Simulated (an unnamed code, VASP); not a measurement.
**Two plane-wave programs on MnS**

INCAR

```
SYSTEM = MnS
  PREC = Accurate
  ENCUT = 500
  EDIFF = 1E-6
  ISMEAR = 0
  SIGMA = 0.05
  LREAL = .False.
  LASPH = .True.
  NELM = 200
  ALGO = Normal
  ISIF = 2
  LWAVE = .False.
  LCHARG = .True.
  ISPIN = 2
  MAGMOM = 1.04 -0.02
  LORBIT = 11
  LMAXMIX = 4
  LDAU = .True.
  LDAUTYPE = 2
  LDAUL = 2 -1
  LDAUU = 7 0
  LDAUJ = 0 0
  LDAUPRINT = 1
  GGA = PE
  LELF = .True.
  LVHAR = .True.
  NBANDS = 20
  GGA_COMPAT = .False.
```

File KPOINTS:

```
Automatic mesh
0
Gamma
  6 6 6
  0 0 0
```

Contents of POSCAR:

```
MnS
1.0
    3.5687095200      0.0000000000      0.0000000000
   -1.7843547600      3.0905931100      0.0000000000
    0.0000000000      0.0000000000      3.4828836900
Mn S
1 1
Direct
    0.0000000000      0.0000000000      0.0000000000
    0.6666666667      0.3333333333      0.5000000000
```

Input for the unnamed code:

```yaml
crystal:
  lattice:
    - [3.56870952, 0.0, 0.0]
    - [-1.78435476, 3.09059311, 0.0]
    - [0.0, 0.0, 3.48288369]
  atoms:
    - { symbol: Mn, position: [0.0, 0.0, 0.0], spin: 1.0 }
    - { symbol: S, position: [0.6666666667, 0.3333333333, 0.5] }
basis:
  ecutwfc: 420
  ecutrho_ratio: 4
kpoints:
  mp_grid: { grid: [6, 6, 6] }
hamiltonian:
  xc: pbe
  hubbard:
    sites:
      - { site: 0, l: d, u_eff: 7.0, starting_ns: [{ spin: up, occupation_matrix: s0up }, { spin: down, occupation_matrix: s0down }] }
    occupation_matrices:
      s0up:
        matrix:
          - [0.495, 0.0, 0.0, 0.0, 0.475]
          - [0.0, 0.97, 0.0, 0.0, 0.0]
          - [0.0, 0.0, 0.02, 0.0, 0.0]
          - [0.0, 0.0, 0.0, 0.97, 0.0]
          - [0.475, 0.0, 0.0, 0.0, 0.495]
      s0down:
        matrix:
          - [0.02, 0.0, 0.0, 0.0, 0.0]
          - [0.0, 0.02, 0.0, 0.0, 0.0]
          - [0.0, 0.0, 0.97, 0.0, 0.0]
          - [0.0, 0.0, 0.0, 0.97, 0.0]
          - [0.0, 0.0, 0.0, 0.0, 0.02]
    ns_hold: { iters: 12 }
scf:
  occupations: { method: gaussian, width: 0.05 }
  lower_state_search: "off"
  max_iter: 150
output:
  forces: true
  stress: true
  eigenvalues: true
  populations: true
  hubbard: { sites: [{ site: 0, l: d }] }
magnetization:
  spin_polarized: true
```

Alike in both runs: task single point; functional PBE; k mesh 6 × 6 × 6; occupations gaussian, width 0.05 eV; collinear spin; Hubbard terms Mn d U = 7.0 eV.

|  | VASP | unnamed code |
| --- | --- | --- |
| version | VASP 6.6.1 | unnamed code |
| potentials or method | VASP PAW PBE potentials, release 64 (Mn_pv, S) | scalar-relativistic, plane waves, PAW |
| plane-wave cutoff (eV) | 500 | 420 |
| valence electrons in the cell | 19 | 21 |

The unnamed code gave:

* gap on the k mesh at the Fermi level (eV): 0.54
* least direct gap on the mesh (eV): 0.60
* pressure (GPa): -1.6
* traceless stress, the component that is largest in VASP (GPa): -6.91
* rms of the force components (eV/Å): 0.023
* net moment per atom (μB): 0.50
* size of the moment on the site where the two differ most (μB): 0.95

Problem. What did VASP give for the same quantities?

Solution. gap on the k mesh at the Fermi level (eV): 0.41; least direct gap on the mesh (eV): 0.69; pressure (GPa): 0.6; traceless stress, the component that is largest in VASP (GPa): -6.93; rms of the force components (eV/Å): 0.000; net moment per atom (μB): 2.50; size of the moment on the site where the two differ most (μB): 4.69.

The net moments are unlike, so the other rows may belong to different states. Site moments also hang on the region over which each program counts them. The programs project onto different local orbitals, so the same U acts differently, and such runs can settle in different states. Atom by atom the forces differ by 0.023 eV/Å (rms over components). VASP's potentials hold 19 valence electrons a cell and the unnamed code's 21, so a difference there can come from the potentials and not from the codes. The unnamed code's warnings: specified occupation not kept, symmetry narrowed by occupation matrices.

Cost of the runs:

- unnamed code: 91 s of wall time on 2 threads of an Arm Neoverse V1, started by `dft run input.yaml --threads 2 --pin off --max-ram 3072MiB --backend cpu --events-out ev --progress --plain --runs-dir out`.

Each run was timed once on a shared host, so it is rough. A run may also have computed things that aren't shown. The unnamed code was a development build.
